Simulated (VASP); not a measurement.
Hf: relaxation of cell and atoms with PBEsol

Crystal: Hf.

```xyz
1
Lattice="-1.5052 1.5052 1.5052 1.5052 -1.5052 1.5052 1.5052 1.5052 -1.5052" Properties=species:S:1:pos:R:3 pbc="T T T"
Hf    0.0000    0.0000    0.0000
```

This isn't the form of Hf at room conditions, which is hcp.

```json
{"Program": "VASP 6.6.1", "Task": "relaxation of cell and atoms", "Functional": "PBEsol", "Potentials or basis": "VASP PAW PBE potentials, release 64 (Hf_pv)", "Cutoff": "500 eV", "k mesh": "18 × 18 × 18", "Occupations": "gaussian, width 0.1 eV", "Spin": "no spin polarisation", "Target pressure": "100 GPa", "Dipole correction": "no", "Further INCAR settings": "ALGO = Normal; EDIFF = 1e-07; IBRION = 2; EDIFFG = -0.004; NSW = 70; ISIF = 3"}
```

The relaxed volume is 13.62 Å³/atom, the relaxed cell is a = 2.606 Å, b = 2.606 Å, c = 2.606 Å, α = 109.47°, β = 109.47°, γ = 109.47° and the space group after relaxing (to 0.1 Å) is Im-3m (No. 229). The energy change on relaxing (the run minimises the enthalpy) is +15.6 meV/atom. The ionic steps are 3, the pressure after relaxing is 100.0 GPa and the band gap on the k mesh is zero (bands 5 and 6 overlap by 2.95 eV).

Step by step:
```csv
step,energy change (eV),largest force (eV/Å),pressure (GPa),volume (Å³)
1,0.0000,0.0000,99.29,13.64
2,0.0746,0.0000,102.69,13.52
3,0.0156,0.0000,100.00,13.62
```

Final structure:
```
Hf
1.0
    -1.50433    1.50433    1.50433
     1.50433   -1.50433    1.50433
     1.50433    1.50433   -1.50433
Hf
1
Direct
  0.00000 0.00000 0.00000
```

Levels at points of the mesh, in eV from the Fermi level:
```csv
k point,band 3,band 4,band 5,band 6,band 7,band 8
"(0.00, 0.00, 0.00)",-27.84,-8.10,1.63,1.63,1.63,6.11
"(0.50, 0.00, 0.00)",-27.91,-5.37,-1.94,4.73,6.52,8.07
"(0.50, 0.50, 0.50)",-30.22,-5.59,-5.59,11.28,11.28,11.28
```

Run time: 27 s on 1 thread of Intel Xeon 8259CL, on a shared host, peak memory 0.15 GiB.

Caveat: the cell is relaxed towards a set pressure, so the run minimises the enthalpy, not the energy; the PAW data sets were made with another functional, which shifts forces and pressure a little; spin-orbit coupling is left out, which moves the levels of the heavy elements.
